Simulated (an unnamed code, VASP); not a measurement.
# Two plane-wave programs on Si3As2

INCAR

```
PREC     = Accurate       # precision mode
ENCUT    = 600            # plane-wave cutoff, eV
EDIFF    = 1E-6           # SCF threshold, eV
ISMEAR   = 0              # smearing method
SIGMA    = 0.1            # smearing width, eV
LREAL    = False          # projectors in reciprocal space
LASPH    = True           # aspherical terms in the spheres
NELM     = 80             # most SCF steps
ALGO     = Normal         # electronic algorithm
ISIF     = 3              # what is computed and relaxed
LWAVE    = False          # write WAVECAR
LCHARG   = False          # write CHGCAR
GGA      = PE             # functional
IBRION   = 2              # ionic algorithm
NSW      = 90             # ionic steps
EDIFFG   = -0.04          # ionic threshold
```

Contents of KPOINTS:

```
regular mesh
0
Gamma
  4 4 4
```

File POSCAR:

```
Si3As2
1.0
    4.1439069100      0.0000000000      0.0000000000
    0.0000000000      4.4058049300      0.0000000000
    0.0000000000      0.0000000000      5.2191004800
Si As
3 2
Direct
    0.0000000000      0.2971144900      0.5000000000
    0.0000000000      0.7028855100      0.5000000000
    0.5000000000      0.5000000000      0.5000000000
    0.0000000000      0.0000000000      0.8171360300
    0.0000000000      0.0000000000      0.1828639700
```

Input for the unnamed code:

```yaml
crystal:
  lattice:
    - [4.14390691, 0.0, 0.0]
    - [0.0, 4.40580493, 0.0]
    - [0.0, 0.0, 5.21910048]
  atoms:
    - { symbol: Si, position: [0.0, 0.29711449, 0.5] }
    - { symbol: Si, position: [0.0, 0.70288551, 0.5] }
    - { symbol: Si, position: [0.5, 0.5, 0.5] }
    - { symbol: As, position: [0.0, 0.0, 0.81713603] }
    - { symbol: As, position: [0.0, 0.0, 0.18286397] }
basis:
  ecutwfc: 420
kpoints:
  mp_grid: { grid: [4, 4, 4] }
hamiltonian:
  xc: pbe
scf:
  occupations: { method: gaussian, width: 0.1 }
  lower_state_search: "off"
output:
  forces: true
  stress: true
  eigenvalues: true
relax:
  adjacent_minimum: "off"
  f_tol: 0.04
  max_steps: 70
  cell: { stress_tol: 0.4 }
```

Alike in both runs: task relaxation of cell and atoms; functional PBE; k mesh 4 × 4 × 4; occupations gaussian, width 0.1 eV; no spin polarisation.

```csv
,VASP,unnamed code
version,VASP 6.6.1,unnamed code
potentials or method,"VASP PAW PBE potentials, release 64 (Si, As)","scalar-relativistic, plane waves, PAW"
plane-wave cutoff (eV),600,420
valence electrons in the cell,22,42
```

|  | VASP | unnamed code | unnamed code less VASP |
| --- | --- | --- | --- |
| gap on the k mesh at the Fermi level, each at its own relaxed structure (eV) | none | none | - |
| relaxed volume (Å³/atom) | 32.75 | 32.27 | -0.481 |
| relaxed length of the cell vector where the two differ most in proportion (Å) | 6.169 | 5.990 | -0.1789 |

A gap of «none» marks a metal or a gap that the smearing closes. VASP's potentials hold 22 valence electrons a cell and the unnamed code's 42, so a difference there can come from the potentials and not from the codes.

The k mesh is coarse, so the values compare programs but aren't converged. Noted on VASP's run: the volume moved by over 15 %.

Cost of the runs:

- unnamed code: 225 s of wall time on 1 thread of an Intel Xeon at 2.7 GHz, started by `dft run input.yaml --threads 1 --pin off --max-ram 2560MiB --backend cpu --events-out ev --progress --plain --runs-dir out`.

Each run was timed once on a host shared with other jobs, which can slow it. The unnamed code's time covers its whole relaxation, of 25 steps. The unnamed code was a development build.
